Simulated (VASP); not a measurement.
# Mo (Im-3m) in VASP: elastic constants with PBE

Aim: the elastic constants of Mo with PBE.

All numbers are computed with VASP 6.6.1; they aren't measurements. Logs are shortened: lines on timing, memory, paths and dates and some standing lists are left out, and cuts for length are marked.

**1. The cell of the first run**

Symmetry: Im-3m, No. 229, cubic system. Conventional cell: a = 3.025 Å, b = 3.025 Å, c = 3.025 Å, α = 90.00°, β = 90.00°, γ = 90.00°. Within 3.5 Å of Mo (site symmetry m-3m) lie 14 Mo at 2.62 to 3.02 Å.

**2. Elastic constants, PBE**

INCAR

```
PREC     = Accurate       # precision mode
ENCUT    = 600            # plane-wave cutoff, eV
EDIFF    = 1E-8           # SCF threshold, eV
ISMEAR   = 0              # smearing method
SIGMA    = 0.3            # smearing width, eV
LREAL    = False          # projectors in reciprocal space
LASPH    = True           # aspherical terms in the spheres
NELM     = 100            # most SCF steps
ALGO     = Normal         # electronic algorithm
ISIF     = 3              # what is computed and relaxed
LWAVE    = False          # write WAVECAR
LCHARG   = False          # write CHGCAR
GGA      = PE             # functional
NBANDS   = 13             # bands
IBRION   = 6              # ionic algorithm
NFREE    = 2            
POTIM    = 0.015          # step
NSW      = 1              # ionic steps
```

KPOINTS

```
regular mesh
0
Gamma
  20 20 20
```

POSCAR

```
Mo
1.0
   -1.5124746086      1.5124746086      1.5124746086
    1.5124746086     -1.5124746086      1.5124746086
    1.5124746086      1.5124746086     -1.5124746086
Mo
1
Direct
    0.0000000000      0.0000000000      0.0000000000
```

Potentials or basis: VASP PAW PBE potentials, release 64 (Mo_sv).

Command:

```
cat potpaw_PBE.64/Mo_sv/POTCAR > POTCAR
mpirun -np 1 vasp_std > vasp.out
```

OUTCAR:

```text
PREC = Accurate
   ENCUT = 600
   EDIFF = 1E-8
   ISMEAR = 0
   LREAL = False
   LASPH = True
   NELM = 100
   ISIF = 3
   GGA = PE
   IBRION = 6
   NFREE = 2
   POTIM = 0.015
   NSW = 1

 ion  position               nearest neighbor table
   1  0.000  0.000  0.000-

  LATTYP: Found a body centered cubic cell.
 ALAT       =     3.0249492172

  Lattice vectors:

 A1 = (  -1.5124746086,   1.5124746086,   1.5124746086)
 A2 = (   1.5124746086,  -1.5124746086,   1.5124746086)
 A3 = (   1.5124746086,   1.5124746086,  -1.5124746086)

Analysis of symmetry for initial positions (statically):
=====================================================================
 Subroutine PRICEL returns:
 Original cell was already a primitive cell.

 Routine SETGRP: Setting up the symmetry group for a
 body centered cubic supercell.

 Subroutine GETGRP returns: Found 48 space group operations
 (whereof 48 operations were pure point group operations)
 out of a pool of 48 trial point group operations.

The static configuration has the point symmetry O_h .

Analysis of symmetry for dynamics (positions and initial velocities):
=====================================================================
 Subroutine PRICEL returns:
 Original cell was already a primitive cell.

 Routine SETGRP: Setting up the symmetry group for a
 body centered cubic supercell.

 Subroutine GETGRP returns: Found 48 space group operations
 (whereof 48 operations were pure point group operations)
 out of a pool of 48 trial point group operations.

The dynamic configuration has the point symmetry O_h .

 Subroutine INISYM returns: Found 48 space group operations
 (whereof 48 operations are pure point group operations),
 and found     1 'primitive' translations

----------------------------------------------------------------------------------------

                                     Primitive cell

  volume of cell :      13.8396

  direct lattice vectors                    reciprocal lattice vectors
    -1.512474609  1.512474609  1.512474609     0.000000000  0.330584062  0.330584062
     1.512474609 -1.512474609  1.512474609     0.330584062  0.000000000  0.330584062
     1.512474609  1.512474609 -1.512474609     0.330584062  0.330584062  0.000000000

  length of vectors
     2.619682867  2.619682867  2.619682867     0.467516464  0.467516464  0.467516464

  position of ions in fractional coordinates (direct lattice)
     0.000000000  0.000000000  0.000000000

  ion indices of the primitive-cell ions
   primitive index   ion index
                 1           1

----------------------------------------------------------------------------------------

 KPOINTS: regular mesh

Automatic generation of k-mesh.
 Grid dimensions read from file:
 generate k-points for:   20   20   20

 Generating k-lattice:

  Cartesian coordinates                     Fractional coordinates (reciprocal lattice)
     0.000000000  0.016529203  0.016529203     0.050000000  0.000000000  0.000000000
     0.016529203  0.000000000  0.016529203     0.000000000  0.050000000  0.000000000
     0.016529203  0.016529203  0.000000000     0.000000000  0.000000000  0.050000000

  Length of vectors
     0.023375823  0.023375823  0.023375823

  Shift w.r.t. Gamma in fractional coordinates (k-lattice)
     0.000000000  0.000000000  0.000000000

 Subroutine IBZKPT returns following result:
 ===========================================

 Found    256 irreducible k-points:

 Following reciprocal coordinates:
            Coordinates               Weight
  0.000000  0.000000  0.000000      1.000000
  0.050000  0.000000  0.000000     12.000000
  0.100000  0.000000  0.000000     12.000000
  0.150000  0.000000  0.000000     12.000000
  0.200000  0.000000  0.000000     12.000000
  0.250000  0.000000  0.000000     12.000000
[... 16 lines left out ...]
  0.200000  0.100000 -0.000000     48.000000
  0.250000  0.100000 -0.000000     48.000000
 [... further k-points ...]
   k-points           NKPTS =    256   k-points in BZ     NKDIM =    256   number of bands    NBANDS=     13
   number of dos      NEDOS =    301   number of ions     NIONS =      1
   total plane-waves  NPLWV =  13824
   dimension x,y,z NGX =    24 NGY =   24 NGZ =   24
[... 39 lines left out ...]
   GGA     = PE    functional components
   LHFCALC =     F    Hartree Fock is set to
   AEXX    =    0.0000 exact exchange contribution
   IVDW    =     0    specifies the selected vdW correction
   LEPSILON=     F    determine dielectric tensor
   LRPA    =     F    only Hartree local field effects (RPA)
 finite differences with symmetry
 non-spin polarized calculation
 Gauss-broadening in eV      SIGMA  =   0.30
  energy-cutoff  :      600.00
  volume of cell :       13.84
 maximum number of plane-waves:       476
 NGX is ok and might be reduce to    24
   NGX = 11   NGY = 11   NGZ = 11

--------------------------------------- Ionic step        1  -------------------------------------------

 number of electron      14.0000002 magnetization

 Free energy of the ion-electron system (eV)
  ---------------------------------------------------
  ext. energy  EPLUGINS =         0.00000000
  ---------------------------------------------------
  free energy    TOTEN  =       -10.69622136 eV

  energy without entropy =      -10.66905229  energy(sigma->0) =      -10.68263682

------------------------ aborting loop because EDIFF is reached ----------------------------------------

  FORCE on cell =-STRESS in cart. coord.  units (eV):
  Direction    XX          YY          ZZ          XY          YZ          ZX
  --------------------------------------------------------------------------------------
  -------------------------------------------------------------------------------------
  Total        3.9553374      3.9553374      3.9553374      0.0000000      0.0000000      0.0000000
  in kB      457.8991675    457.8991675    457.8991675      0.0000000      0.0000000      0.0000000
  external PRESSURE =     457.8991675 kB  Pullay stress =       0.0000000 kB
[... 86 lines left out ...]
  FREE ENERGIE OF THE ION-ELECTRON SYSTEM (eV)
  ---------------------------------------------------
  free  energy   TOTEN  =       -10.6298904100 eV

  energy  without entropy=      -10.6027607439  energy(sigma->0) =      -10.61632558

[... ionic steps 4 to 12 ...]

--------------------------------------- Ionic step       13  -------------------------------------------

 number of electron      14.0000001 magnetization

------------------------ aborting loop because EDIFF is reached ----------------------------------------
[... 65 lines left out ...]
--------------------------------------- Ionic step       15  -------------------------------------------

 number of electron      14.0000001 magnetization

 Free energy of the ion-electron system (eV)
  ---------------------------------------------------
  ext. energy  EPLUGINS =         0.00000000
  ---------------------------------------------------
  free energy    TOTEN  =       -10.69622044 eV

  energy without entropy =      -10.66905137  energy(sigma->0) =      -10.68263591

 E-fermi :  14.6921     XC(G=0): -14.0900

 val. band max:       14.6919874387   @ k =  -0.2500   0.3500   0.1000
 cond. band min:      14.6924856797   @ k =  -0.1500   0.1500   0.1000
 fundamental gap:      0.0004982410
 Fermi energy:        14.6921272304

 k-point     1 :       0.0000    0.0000    0.0000
  band No.  band energies     occupation
      1     -46.6799      2.00000
      2     -19.6018      2.00000
      3     -19.6018      2.00000
      4     -19.6018      2.00000
      5       7.0708      2.00000
      6      13.0326      2.00000
      7      13.0326      2.00000
      8      13.0326      2.00000
      9      16.5360      0.00000
     10      16.5360      0.00000
     11      29.6359      0.00000
     12      29.6359      0.00000
     13      29.6359      0.00000
[... 354 lines left out ...]
  band No.  band energies     occupation
      1     -46.3852      2.00000
      2     -20.9917      2.00000
      3     -20.0526      2.00000
      4     -19.6880      2.00000
      5       9.5186      2.00000
      6      11.3862      2.00000
      7      12.9254      2.00000
      8      15.8180      0.00000
      9      17.1810      0.00000
     10      17.7370      0.00000
     11      29.6044      0.00000
     12      31.4588      0.00000
     13      35.2079      0.00000

 [... further k-points ...]

------------------------ aborting loop because EDIFF is reached ----------------------------------------

  FORCE on cell =-STRESS in cart. coord.  units (eV):
  Direction    XX          YY          ZZ          XY          YZ          ZX
  --------------------------------------------------------------------------------------
  -------------------------------------------------------------------------------------
  Total        3.9552942      3.9552942      3.9552942      0.0000000     -0.0000000      0.0000000
  in kB      457.8941652    457.8941652    457.8941652      0.0000000     -0.0000000      0.0000000
  external PRESSURE =     457.8941652 kB  Pullay stress =       0.0000000 kB
[... 16 lines left out ...]
  FREE ENERGIE OF THE ION-ELECTRON SYSTEM (eV)
  ---------------------------------------------------
  free  energy   TOTEN  =       -10.6962204418 eV

  energy  without entropy=      -10.6690513727  energy(sigma->0) =      -10.68263591

 INTERNAL STRAIN TENSORS FROM STRAINED CELLS
 ============================================

 INTERNAL STRAIN TENSOR FOR ION    1 for displacements in x,y,z  (eV/Angst):
          X           Y           Z          XY          YZ          ZX
  --------------------------------------------------------------------------------
  x    -0.00000    -0.00000    -0.00000     0.00000     0.00000    -0.00000
  y    -0.00000    -0.00000     0.00000    -0.00000    -0.00000     0.00000
  z    -0.00000     0.00000     0.00000     0.00000    -0.00000    -0.00000

 INTERNAL STRAIN TENSORS FROM DISPLACED ATOMS
 ============================================

 INTERNAL STRAIN TENSOR FOR ION    1 for displacements in x,y,z  (eV/Angst):
          X           Y           Z          XY          YZ          ZX
  --------------------------------------------------------------------------------
  x     0.00000     0.00000     0.00000     0.00000     0.00000     0.00000
  y     0.00000     0.00000     0.00000     0.00000     0.00000     0.00000
  z     0.00000     0.00000     0.00000     0.00000     0.00000     0.00000

 Eigenvectors and eigenvalues of the dynamical matrix
 ----------------------------------------------------

   1 f  =    0.000000 THz     0.000000 2PiTHz    0.000000 cm-1     0.000000 meV
             X         Y         Z           dx          dy          dz
      0.000000  0.000000  0.000000     0.976187    0.216930    0.000000

   2 f  =    0.000000 THz     0.000000 2PiTHz    0.000000 cm-1     0.000000 meV
             X         Y         Z           dx          dy          dz
      0.000000  0.000000  0.000000     0.000000    0.000000    1.000000

   3 f  =    0.000000 THz     0.000000 2PiTHz    0.000000 cm-1     0.000000 meV
             X         Y         Z           dx          dy          dz
      0.000000  0.000000  0.000000     0.216930   -0.976187    0.000000

--------------------------------------------------------------------------------------------------------

 ELASTIC MODULI CONTR FROM IONIC RELAXATION (kBar)
 Direction    XX          YY          ZZ          XY          YZ          ZX
 --------------------------------------------------------------------------------
 XX           0.0000      0.0000      0.0000      0.0000      0.0000      0.0000
 YY           0.0000      0.0000      0.0000      0.0000      0.0000      0.0000
 ZZ           0.0000      0.0000      0.0000      0.0000      0.0000      0.0000
 XY           0.0000      0.0000      0.0000      0.0000      0.0000      0.0000
 YZ           0.0000      0.0000      0.0000      0.0000      0.0000      0.0000
 ZX           0.0000      0.0000      0.0000      0.0000      0.0000      0.0000
 --------------------------------------------------------------------------------

 TOTAL ELASTIC MODULI (kBar)
 Direction    XX          YY          ZZ          XY          YZ          ZX
 --------------------------------------------------------------------------------
 XX        6556.4626   2573.1103   2573.1103      0.0000      0.0000     -0.0000
 YY        2573.1103   6556.4626   2573.1103     -0.0000      0.0000      0.0000
 ZZ        2573.1103   2573.1103   6556.4626      0.0000     -0.0000     -0.0000
 XY           0.0000     -0.0000      0.0000   1561.3302     -0.0000     -0.0000
 YZ           0.0000      0.0000     -0.0000     -0.0000   1561.3302     -0.0000
 ZX          -0.0000      0.0000     -0.0000     -0.0000     -0.0000   1561.3302
 --------------------------------------------------------------------------------
```

Wall time 42 min (1 thread of Intel Xeon 8259CL, shared host); peak memory 0.82 GiB.

Results:

| Property | Result |
| --- | --- |
| Elastic constants C11, C12, C44 | 701, 303, 156 GPa |
| Voigt bulk modulus | 436 GPa |

Elastic tensor in Voigt notation (GPa, in the Cartesian axes of the cell as first typed):
```
701 303 303   0   0   0
303 701 303   0   0   0
303 303 701   0   0   0
  0   0   0 156   0   0
  0   0   0   0 156   0
  0   0   0   0   0 156
```

Clamped-ion elastic tensor (GPa):
```
701 303 303   0   0   0
303 701 303   0   0   0
303 303 701   0   0   0
  0   0   0 156   0   0
  0   0   0   0 156   0
  0   0   0   0   0 156
```

On the elastic constants: the cell is under a pressure of 45.8 GPa, the mean of the first three numbers on the first "in kB" line of OUTCAR. With IBRION = 6, VASP's tables follow a convention in which the nine constants of the upper-left block (C11, C12, …, C33) lack the cell's pressure, while stability, moduli and sound speeds follow from the slopes of stress against strain, which include it. So 45.8 GPa was added to those nine, and the others, such as C44, are unchanged. That makes C11 701 GPa in place of 656, and the Voigt bulk modulus 436 GPa in place of 390. The table in the OUTCAR excerpt is as VASP printed it.

Caveat: the cell is under stress, which shifts elastic constants.
